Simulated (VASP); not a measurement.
# H4C in VASP: notebook

Runs on H4C. Level: PBE+D3(BJ). Tasks: single point.

Program: VASP 6.6.1. These are calculated values, not measurements. Logs are shortened: lines on timing, memory, paths and dates and some standing lists are left out, and cuts for length are marked.

## (1) The cell of the first run

The cell holds a disordered packing, 40 atoms: a = 7.388 Å, b = 7.388 Å, c = 7.388 Å, α = 90.00°, β = 90.00°, γ = 90.00°.

## (2) Single point, PBE+D3(BJ)

Contents of INCAR:

```
SYSTEM = H4C
PREC = Accurate
ENCUT = 520
EDIFF = 1E-6
ISMEAR = -1
SIGMA = 0.02
LREAL = Auto
LASPH = .True.
NELM = 120
ALGO = Normal
ISIF = 2
LWAVE = .False.
LCHARG = .False.
GGA = PE
IVDW = 12
NBANDS = 58
GGA_COMPAT = .False.
```

Contents of KPOINTS:

```
Automatic mesh
0
Gamma
  1 1 1
  0 0 0
```

Contents of POSCAR:

```
H4C
1.0
    7.3876590000      0.0000000000      0.0000000000
    0.0000000000      7.3876590000      0.0000000000
    0.0000000000      0.0000000000      7.3876590000
C H
8 32
Direct
    0.0594234249      0.8744041922      0.6091645540
    0.7075313032      0.3118714602      0.8465875320
    0.8624653628      0.4426977477      0.3483376804
    0.2966568977      0.4282412060      0.5410915691
    0.6065520891      0.7993195138      0.1690251269
    0.1974103028      0.6051307999      0.0706854499
    0.5203678188      0.8390208590      0.6640127813
    0.1258856155      0.1160719519      1.0694456796
    0.1525110999      0.9564464196      0.6998834137
   -0.0337996109      0.9570826158      0.5283270384
   -0.0157424700      0.7836176521      0.7011964142
    0.1498444907      0.7911978612      0.5201377053
    0.6428423402      0.3246089187      0.9890819270
    0.6985298049      0.1708524987      0.8157387882
    0.8462355937      0.3573121066      0.8701132524
    0.6264366019      0.4105495394      0.7605521587
    0.8791688950      0.4393678701      0.4949335101
    0.8750809966      0.5936792697      0.3048597668
    0.7328031789      0.3969051631      0.2829583769
    0.9602771324      0.3733117622      0.2729145999
    0.2461808267      0.3149035439      0.4588733725
    0.4177507381      0.3786179086      0.6103692658
    0.2062493680      0.4715160784      0.6483379918
    0.3305377251      0.5565091729      0.4617836313
    0.5686781158      0.7568432706      0.3090830262
    0.5758522422      0.6934266999      0.0705771612
    0.7472055762      0.8391291477      0.1509409138
    0.5331323495      0.9201561686      0.1498850989
    0.0584623627      0.5967384255      0.0140775312
    0.1880027218      0.6997886611      0.1923071977
    0.2967922585      0.6787129725     -0.0058069816
    0.2476697963      0.4756039768      0.1291207404
    0.5227637063      0.9397158153      0.7695401209
    0.6577185005      0.7733843698      0.6606964398
    0.5096337013      0.8943428493      0.5314944829
    0.4134191900      0.7399637693      0.6870105943
    0.0481614000      0.1334252163      1.1938152532
    0.2618826884      0.1667510642      1.1056547142
    0.0783333394      0.1758473151      0.9497866645
    0.1228535318     -0.0324324661      1.0457710623
```

Potentials or basis: VASP PAW PBE potentials, release 64 (C, H).

The run is started by

```
$ cat potpaw_PBE.64/C/POTCAR potpaw_PBE.64/H/POTCAR > POTCAR
$ mpirun -np 1 vasp_gam > vasp.out
```

OUTCAR:

```text
SYSTEM = H4C
   PREC = Accurate
   ENCUT = 520
   EDIFF = 1E-6
   ISMEAR = -1
   LREAL = Auto
   LASPH = .True.
   NELM = 120
   ISIF = 2
   GGA = PE
   IVDW = 12
 IVDW          = 12

 ion  position               nearest neighbor table
   1  0.059  0.874  0.609-  10 1.10  11 1.10  12 1.12   9 1.14
   2  0.708  0.312  0.847-  14 1.07  15 1.09  16 1.14  13 1.16
   3  0.862  0.443  0.348-  20 1.05  17 1.09  19 1.12  18 1.16
   4  0.297  0.428  0.541-  23 1.08  22 1.09  21 1.10  24 1.14
   5  0.607  0.799  0.169-  28 1.05  27 1.09  26 1.09  25 1.12
   6  0.197  0.605  0.071-  31 1.07  29 1.11  32 1.11  30 1.14
   7  0.520  0.839  0.664-  35 1.06  33 1.08  36 1.09  34 1.12
   8  0.126  0.116  0.069-  39 1.05  37 1.09  38 1.11  40 1.11
   9  0.153  0.956  0.700-   1 1.14
  10  0.966  0.957  0.528-   1 1.10
  11  0.984  0.784  0.701-   1 1.10
  12  0.150  0.791  0.520-   1 1.12
  13  0.643  0.325  0.989-   2 1.16
  14  0.699  0.171  0.816-   2 1.07
[... 24 lines left out ...]
  39  0.078  0.176  0.950-   8 1.05
  40  0.123  0.968  0.046-   8 1.11

  LATTYP: Found a simple cubic cell.
 ALAT       =     7.3876590000

  Lattice vectors:

 A1 = (   7.3876590000,   0.0000000000,   0.0000000000)
 A2 = (   0.0000000000,   7.3876590000,   0.0000000000)
 A3 = (   0.0000000000,   0.0000000000,   7.3876590000)

Analysis of symmetry for initial positions (statically):
=====================================================================
 Subroutine PRICEL returns:
 Original cell was already a primitive cell.

 Routine SETGRP: Setting up the symmetry group for a
 simple cubic supercell.

 Subroutine GETGRP returns: Found  1 space group operations
 (whereof  1 operations were pure point group operations)
 out of a pool of 48 trial point group operations.

The static configuration has the point symmetry C_1 .

Analysis of symmetry for dynamics (positions and initial velocities):
=====================================================================
 Subroutine PRICEL returns:
 Original cell was already a primitive cell.

 Routine SETGRP: Setting up the symmetry group for a
 simple cubic supercell.

 Subroutine GETGRP returns: Found  1 space group operations
 (whereof  1 operations were pure point group operations)
 out of a pool of 48 trial point group operations.

The dynamic configuration has the point symmetry C_1 .

 Subroutine INISYM returns: Found  1 space group operations
 (whereof  1 operations are pure point group operations),
 and found     1 'primitive' translations

----------------------------------------------------------------------------------------

                                     Primitive cell

  volume of cell :     403.2000

  direct lattice vectors                    reciprocal lattice vectors
     7.387659000  0.000000000  0.000000000     0.135360877  0.000000000  0.000000000
     0.000000000  7.387659000  0.000000000     0.000000000  0.135360877  0.000000000
     0.000000000  0.000000000  7.387659000     0.000000000  0.000000000  0.135360877

  length of vectors
     7.387659000  7.387659000  7.387659000     0.135360877  0.135360877  0.135360877

  position of ions in fractional coordinates (direct lattice)
     0.059423425  0.874404192  0.609164554
     0.707531303  0.311871460  0.846587532
     0.862465363  0.442697748  0.348337680
     0.296656898  0.428241206  0.541091569
     0.606552089  0.799319514  0.169025127
     0.197410303  0.605130800  0.070685450
[... 32 lines left out ...]
     0.078333339  0.175847315  0.949786665
     0.122853532  0.967567534  0.045771062

  ion indices of the primitive-cell ions
   primitive index   ion index
                 1           1
                 2           2
                 3           3
                 4           4
                 5           5
                 6           6
[... 32 lines left out ...]
                39          39
                40          40

----------------------------------------------------------------------------------------

 KPOINTS: Automatic mesh

Automatic generation of k-mesh.
 Grid dimensions read from file:
 generate k-points for:    1    1    1

 Generating k-lattice:

  Cartesian coordinates                     Fractional coordinates (reciprocal lattice)
     0.135360877  0.000000000  0.000000000     1.000000000  0.000000000  0.000000000
     0.000000000  0.135360877  0.000000000     0.000000000  1.000000000  0.000000000
     0.000000000  0.000000000  0.135360877     0.000000000  0.000000000  1.000000000

  Length of vectors
     0.135360877  0.135360877  0.135360877

  Shift w.r.t. Gamma in fractional coordinates (k-lattice)
     0.000000000  0.000000000  0.000000000

 Subroutine IBZKPT returns following result:
 ===========================================

 Found      1 irreducible k-points:

 Following reciprocal coordinates:
            Coordinates               Weight
  0.000000  0.000000  0.000000      1.000000
   k-points           NKPTS =      1   k-points in BZ     NKDIM =      1   number of bands    NBANDS=     58
   number of dos      NEDOS =    301   number of ions     NIONS =     40
   total plane-waves  NPLWV = 175616
   dimension x,y,z NGX =    56 NGY =   56 NGZ =   56
   dimension x,y,z NGXF=   112 NGYF=  112 NGZF=  112
   ions per type =               8  32
   NGX,Y,Z   is equivalent  to a cutoff of  12.60, 12.60, 12.60 a.u.
   NGXF,Y,Z  is equivalent  to a cutoff of  25.20, 25.20, 25.20 a.u.
 SYSTEM =  H4C
   PREC   = accura    normal or accurate (medium, high low for compatibility)
   ISTART =      0    job   : 0-new  1-cont  2-samecut
   ICHARG =      2    charge: 1-file 2-atom 10-const
   ISPIN  =      1    spin polarized calculation?
   LNONCOLLINEAR =      F non collinear calculations
   LSORBIT =      F    spin-orbit coupling
   LASPH  =      T    aspherical Exc in radial PAW
   ENCUT  =  520.0 eV  38.22 Ry    6.18 a.u.  13.74 13.74 13.74*2*pi/ulx,y,z
   NELM   =    120;   NELMIN=  2; NELMDL= -5     # of ELM steps
   EDIFF  = 0.1E-05   stopping-criterion for ELM
   LREAL  =      T    real-space projection
   EDIFFG = 0.1E-04   stopping-criterion for IOM
   NSW    =      0    number of steps for IOM
   IBRION =     -1    ionic relax: 0-MD 1-quasi-New 2-CG
   NFREE  =      0    steps in history (QN), initial steepest desc. (CG)
   ISIF   =      2    stress and relaxation
   ISYM   =      2    0-nonsym 1-usesym 2-fastsym
   POTIM  = 0.5000    time-step for ionic-motion
   TEBEG  =    0.0;   TEEND  =   0.0 temperature during run
   PSTRESS=    0.0 pullay stress
   NELECT =      64.0000    total number of electrons
   NUPDOWN=      -1.0000    fix difference up-down
   EMIN   =  10.00;   EMAX   =-10.00  energy-range for DOS
   EFERMI =   0.00;   METHOD = LEGACY
   ISMEAR =    -1;   SIGMA  =   0.02  broadening in eV -4-tet -1-fermi 0-gaus
   EFERMI_NEDOS =   21; number of points for ismear=-14 and -15
   IALGO  =     38    algorithm
   IMIX   =      4    mixing-type and parameters
     AMIX     =   0.40;   BMIX     =  1.00
     AMIX_MAG =   1.60;   BMIX_MAG =  1.00
  volume/ion in A,a.u.               =      10.08        68.02
  Fermi-wavevector in a.u.,A,eV,Ry     =   0.886396  1.675046 10.690078  0.785699
  Thomas-Fermi vector in A             =   2.007557
   LORBIT       =      0    0 simple, 1 ext, 2 COOP (PROOUT), +10 PAW based schemes
   GGA     = PE    functional components
   LHFCALC =     F    Hartree Fock is set to
   AEXX    =    0.0000 exact exchange contribution
   IVDW    =    12    specifies the selected vdW correction
   LEPSILON=     F    determine dielectric tensor
   LRPA    =     F    only Hartree local field effects (RPA)
 non-spin polarized calculation
  energy-cutoff  :      520.00
  volume of cell :      403.20
 maximum number of plane-waves:      5414
 NGX is ok and might be reduce to    54

 number of electron      63.9999998 magnetization

 Free energy of the ion-electron system (eV)
  ---------------------------------------------------
  ext. energy  EPLUGINS =         0.00000000
  ---------------------------------------------------
  free energy    TOTEN  =      -190.70993745 eV

  energy without entropy =     -190.70993745  energy(sigma->0) =     -190.70993745

 E-fermi :  -5.1505     XC(G=0):  -6.2942

 val. band max:       -5.6693793716   @ k =   0.0000   0.0000   0.0000
 cond. band min:       1.2433189489   @ k =   0.0000   0.0000   0.0000
 fundamental gap:      6.9126983205
 Fermi energy:        -5.1504786720

 k-point     1 :       0.0000    0.0000    0.0000
  band No.  band energies     occupation
      1     -14.9082      2.00000
      2     -14.6003      2.00000
      3     -14.4993      2.00000
      4     -14.3888      2.00000
      5     -14.3518      2.00000
      6     -14.2049      2.00000
[... 36 lines left out ...]
     43       4.5807      0.00000
     44       4.8031      0.00000
 [bands above 44 left out]

------------------------ aborting loop because EDIFF is reached ----------------------------------------

 Edisp (eV)   -1.32040

 E8    (eV) :    -0.2751

  FORCE on cell =-STRESS in cart. coord.  units (eV):
  Direction    XX          YY          ZZ          XY          YZ          ZX
  --------------------------------------------------------------------------------------
  -------------------------------------------------------------------------------------
  Total       1.54272    -2.10235    -1.79182    -2.56354    -0.30744    -0.46631
  in kB       6.13025    -8.35402    -7.12009   -10.18661    -1.22167    -1.85296
  external pressure =       -3.11 kB  Pullay stress =        0.00 kB

 VOLUME and BASIS-vectors are now :
 -----------------------------------------------------------------------------
  energy-cutoff  :      520.00
  volume of cell :      403.20
      direct lattice vectors                 reciprocal lattice vectors
     7.387659000  0.000000000  0.000000000     0.135360877  0.000000000  0.000000000
     0.000000000  7.387659000  0.000000000     0.000000000  0.135360877  0.000000000
     0.000000000  0.000000000  7.387659000     0.000000000  0.000000000  0.135360877

 POSITION                                       TOTAL-FORCE (eV/Angst)
 -----------------------------------------------------------------------------------
      0.43900      6.45980      4.50030         1.193539     -0.129763      0.604307
      5.22700      2.30400      6.25430        -1.480213      1.925953      2.144718
      6.37160      3.27050      2.57340        -1.571137      2.762249     -1.060586
      2.19160      3.16370      3.99740         0.806638      0.828572     -0.398991
      4.48100      5.90510      1.24870         0.339368     -0.835121      0.907822
      1.45840      4.47050      0.52220        -0.507415      0.650510      2.291029
[... 32 lines left out ...]
      0.57870      1.29910      7.01670        -0.784965      1.071060     -0.993739
      0.90760      7.14806      0.33814         0.440597      0.523294      0.054488
 -----------------------------------------------------------------------------------
    total drift:                                0.000106      0.001684      0.010829

  FREE ENERGIE OF THE ION-ELECTRON SYSTEM (eV)
  ---------------------------------------------------
  free  energy   TOTEN  =      -192.0303397713 eV

  energy  without entropy=     -192.0303397713  energy(sigma->0) =     -192.03033977
```

It took 73 s on 1 thread of Intel Xeon (Emerald Rapids), shared host; peak memory 0.37 GiB.

Results:

| Property | Result |
| --- | --- |
| Free energy | -192.0303 eV |
| Pressure | -0.3 GPa |
| Largest force | 3.350 eV/Å |
| Band gap on the k mesh | 6.91 eV |
| Dispersion energy per atom | -0.033 eV |

Forces on the atoms (eV/Å):
```
C    1.194 -0.130  0.604
C   -1.480  1.926  2.145
C   -1.571  2.762 -1.061
C    0.807  0.829 -0.399
C    0.339 -0.835  0.908
C   -0.507  0.651  2.291
C    1.450 -1.144  0.346
C    0.981 -1.770  1.547
H   -0.865 -0.293 -0.881
H    0.147  0.027  0.160
H    0.018  0.105 -0.335
H   -0.688  0.456  0.348
H    0.501 -0.128 -1.316
H    0.018 -0.636 -0.717
H    0.142 -0.008 -0.409
H    0.901 -1.096  0.393
H   -0.289 -0.457 -0.051
H   -0.105 -1.655  0.580
H    0.310  0.180  1.107
H    1.520 -0.839 -0.389
H   -0.234  0.437 -0.003
H    0.194  0.103 -0.149
H   -0.597 -0.189  0.125
H   -0.207 -1.442  0.361
H    0.726 -0.163 -0.790
H   -0.180  0.084  0.017
H    0.409 -0.201  0.425
H   -1.107  1.164 -0.709
H    0.706 -0.103 -0.120
H   -0.243 -0.817 -0.652
H    0.265 -0.221 -1.012
H   -0.202  0.538 -0.660
H   -0.196  0.454  0.215
H   -0.857  0.033  0.317
H   -0.486  0.799 -0.715
H    0.144 -0.030  0.093
H   -0.557  0.374 -0.266
H   -0.053 -0.357 -0.407
H   -0.785  1.071 -0.994
H    0.441  0.523  0.054
```

Stress tensor (GPa, compression positive):
```
 0.61 -1.02 -0.19
-1.02 -0.84 -0.12
-0.19 -0.12 -0.71
```

Caveat: the k points lie up to 0.85 Å⁻¹ apart; the atoms stand as in a frame of molecular dynamics.

## (3) Single point, PBE+D3(BJ)

Contents of INCAR:

```
SYSTEM = H4C
  PREC = Accurate
  ENCUT = 520
  EDIFF = 1E-6
  ISMEAR = -1
  SIGMA = 0.02
  LREAL = Auto
  LASPH = .TRUE.
  NELM = 120
  ALGO = Normal
  ISIF = 2
  LWAVE = .FALSE.
  LCHARG = .TRUE.
  GGA = PE
  IVDW = 12
  LELF = .TRUE.
  LVHAR = .TRUE.
  NBANDS = 58
  GGA_COMPAT = .FALSE.
```

Contents of KPOINTS:

```
Automatic mesh
0
G
  1 1 1
  0 0 0
```

Contents of POSCAR:

```
H4C
1.0
    7.3876590000      0.0000000000      0.0000000000
    0.0000000000      7.3876590000      0.0000000000
    0.0000000000      0.0000000000      7.3876590000
C H
8 32
Direct
    0.0346794566      0.9245012527      0.5596901535
    0.6745980019      0.3487843713      0.9349917207
    0.8465469237      0.3998831023      0.4487889871
    0.3270183423      0.4378653644      0.5094171239
    0.7471649680      0.8597716814      0.1028607303
    0.2202186105      0.6206431564      0.0760592767
    0.5300461215      0.9037368942      0.6433837837
    0.1557597610      0.1299329057      0.9755729115
    0.1003971623      0.8527599880      0.6705777838
    0.0202635233      1.0690125248      0.5984033643
   -0.1005189871      0.8566177730      0.5182697252
    0.1251682028      0.9150801357      0.4468939349
    0.5659438260      0.2790870559      0.8601371558
    0.6026672319      0.3915042641      1.0642072137
    0.7404375324      0.4673875716      0.8636023942
    0.7817632081      0.2517847670      0.9710247861
    0.8903361674      0.4220822861      0.5928535684
    0.9600199468      0.3601411489      0.3657450892
    0.7847952917      0.5322389677      0.4298384644
    0.7466099884      0.2914861122      0.4353070438
    0.2189597544      0.3287644977      0.5068588033
    0.4194021408      0.4110097664      0.4009524533
    0.3926683676      0.4344271981      0.6363044098
    0.2691651036      0.5667965996      0.4827781033
    0.8802788542      0.9058349878      0.1025764725
    0.6811088601      0.8719947686      0.2365160601
    0.7563018271      0.7047428692      0.0915310249
    0.6699009795      0.9307549252      0.0000676804
    0.0944277477      0.5937469502      0.1541760387
    0.2647388029      0.7399773054      0.1539594613
    0.2054372028      0.6407036383     -0.0671389949
    0.3214279381      0.5063850402      0.0967830269
    0.6432754950      0.9917620724      0.6347071515
    0.5711146115      0.7640850776      0.6451164029
    0.4328705480      0.9151342800      0.5262018726
    0.4528362774      0.9250020879      0.7661019546
    0.0775076381      0.2569961608      0.9615901330
    0.2782748906      0.1613230930      1.0633815123
    0.2206788375      0.0895141479      0.8442999332
    0.0829762175      0.0189775949      1.0323838715
```

Potentials or basis: VASP PAW PBE potentials, release 64 (C, H).

The run is started by

```
$ cat potpaw_PBE.64/C/POTCAR potpaw_PBE.64/H/POTCAR > POTCAR
$ mpirun -np 1 vasp_gam > vasp.out
```

Run time: 48 s. Hardware: 1 thread of Intel Xeon 8481C, shared host; peak memory 0.37 GiB.

It converged, with:

```
Free energy                : -192.2910 eV
Pressure                   : -0.2 GPa
Largest force              : 3.174 eV/Å
Band gap on the k mesh     : 7.08 eV
Dispersion energy per atom : -0.033 eV
```

Forces in eV/Å, atoms in the order of the input:
```
C   -1.554 -0.299 -0.036
C   -0.317  0.563  0.866
C   -0.200  0.136  1.629
C   -1.379 -1.697 -0.638
C   -1.565 -2.610  0.904
C    0.620 -0.805  2.014
C   -1.805 -0.583 -0.872
C    2.375  1.170 -0.410
H   -0.230 -0.193  0.228
H   -0.250 -0.552 -0.186
H    1.517  0.896  0.620
H    0.456  0.034 -0.823
H    0.472  0.241 -0.409
H    0.842 -0.003 -0.853
H   -0.870 -0.849  0.433
H   -0.232  0.063 -0.061
H    0.018 -0.906 -0.623
H    0.350  0.511 -0.382
H   -0.059  0.134 -1.081
H   -0.198  0.104  0.318
H    0.790  0.904  0.062
H    0.678 -0.257 -0.468
H    0.713  0.035  1.166
H   -0.643  0.998  0.001
H    1.696  0.799  0.311
H    0.248  0.531 -0.174
H   -0.300  1.473 -0.579
H   -0.237 -0.294 -0.276
H    0.086 -0.523 -0.843
H    0.567  0.079 -0.671
H   -0.372  0.380 -0.513
H   -0.881  0.939 -0.003
H    0.706  0.715 -0.126
H    0.466 -0.662  0.047
H    0.757  0.266  0.628
H   -0.145  0.253  0.359
H    0.096 -0.576 -0.045
H   -0.995 -0.215 -0.314
H   -0.716  0.267  0.561
H   -0.503 -0.467  0.237
```

Stress tensor (GPa, compression positive):
```
 0.45 -0.05  0.08
-0.05 -1.11 -0.75
 0.08 -0.75 -0.05
```

Levels at points of the mesh, in eV from the valence-band top:
```
           k point  band 29  band 30  band 31  band 32  band 33  band 34  band 35  band 36
(0.00, 0.00, 0.00)    -0.29    -0.21    -0.03     0.00     7.08     9.08     9.27     9.52
```

Caveat: the k points lie up to 0.85 Å⁻¹ apart.
